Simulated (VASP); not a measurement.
Here is a VASP 6.6.1 calculation.

File INCAR:

```
SYSTEM = Au
PREC = Accurate ; ENCUT = 520
EDIFF = 1E-7 ; ISMEAR = -1
SIGMA = 0.05 ; LREAL = .False.
LASPH = .True. ; NELM = 80
ALGO = Normal ; ISIF = 2
LWAVE = .False. ; LCHARG = .False.
GGA = PE ; IBRION = 2
NSW = 80 ; EDIFFG = -0.02
```

The input KPOINTS:

```
regular mesh
0
Gamma
  18 18 10
  0 0 0
```

File POSCAR:

```
Au
1.0
    2.9000000000      0.0000000000      0.0000000000
   -1.4500000000      2.5114736710      0.0000000000
    0.0000000000      0.0000000000      5.0264000000
Au
2
Direct
    0.3333333333      0.6666666667      0.7500000000
    0.6666666667      0.3333333333      0.2500000000
```

Potentials or basis: VASP PAW PBE potentials, release 64 (Au).

Command:

```bash
$ cat potpaw_PBE.64/Au/POTCAR > POTCAR
$ mpirun -np 1 vasp_std > vasp.out
```

Q: What does it give for the band gap on the k mesh?

A: Zero (bands 11 and 12 overlap by 6.53 eV).

Stress tensor (GPa, compression positive):
```
-1.42  0.00  0.00
 0.00 -1.42  0.00
 0.00  0.00 -3.06
```

Caveat: the cell differs from its parent crystal (z stretched by +3 %); spin-orbit coupling is left out, which moves the levels of the heavy elements.

Time and hardware: the PBE relaxation behind this (2 atoms in its input) took 1.7 min of wall time on one MPI rank of virtual AMD Turin. The host was shared with other jobs.
